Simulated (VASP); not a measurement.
Be7Hg:

```
CELL_PARAMETERS angstrom
0.00000 3.32015 3.32015
3.32015 0.00000 3.32015
3.32015 3.32015 0.00000
ATOMIC_POSITIONS crystal
Be 0.50000 0.50000 0.50000
Be 0.50000 0.00000 0.00000
Be 0.50000 0.00000 0.50000
Be 0.00000 0.50000 0.50000
Be 0.00000 0.50000 0.00000
Be 0.50000 0.50000 0.00000
Be 0.00000 0.00000 0.50000
Hg 0.00000 0.00000 0.00000
```

The cell was generated, and may not be a known phase.

- Program: VASP 6.6.1
- Task: relaxation of cell and atoms
- Functional: PBE
- Potentials or basis: VASP PAW PBE potentials, release 64 (Be, Hg)
- Cutoff: 600 eV
- k mesh: 4 × 4 × 4
- Occupations: gaussian, width 0.1 eV
- Spin: no spin polarisation

At the start: pressure 13.5 GPa; volume 9.15 Å³/atom.

**Question.** Where does the relaxation end?

**Answer.** Over 3 steps the energy falls by 35.3 meV/atom and the volume is 10.06 Å³/atom (+9.9 %); space group Fm-3m (No. 225, to 0.1 Å) before and after.

The path:
| step | energy change (eV) | largest force (eV/Å) | pressure (GPa) | volume (Å³) |
| --- | --- | --- | --- | --- |
| 1 | 0.0000 | 0.0000 | 13.47 | 73.20 |
| 2 | -0.2768 | 0.0000 | -1.61 | 81.65 |
| 3 | -0.2828 | 0.0000 | 0.03 | 80.47 |

Final structure:
```
CELL_PARAMETERS angstrom
0.00000 3.42662 3.42662
3.42662 0.00000 3.42662
3.42662 3.42662 0.00000
ATOMIC_POSITIONS crystal
Be 0.50000 0.50000 0.50000
Be 0.50000 0.00000 0.00000
Be 0.50000 0.00000 0.50000
Be 0.00000 0.50000 0.50000
Be 0.00000 0.50000 0.00000
Be 0.50000 0.50000 0.00000
Be 0.00000 0.00000 0.50000
Hg 0.00000 0.00000 0.00000
```

Caveat: the k points lie up to 0.40 Å⁻¹ apart in the final cell, too coarse for converged energies and pressures of a metal.

Timing: the PBE cell relaxation behind this (8 atoms in its input) took 67 s of wall time on one MPI rank of Intel Xeon 8481C. Command: `mpirun -np 1 vasp_std > vasp.out`. The host was shared, so the time is rough.
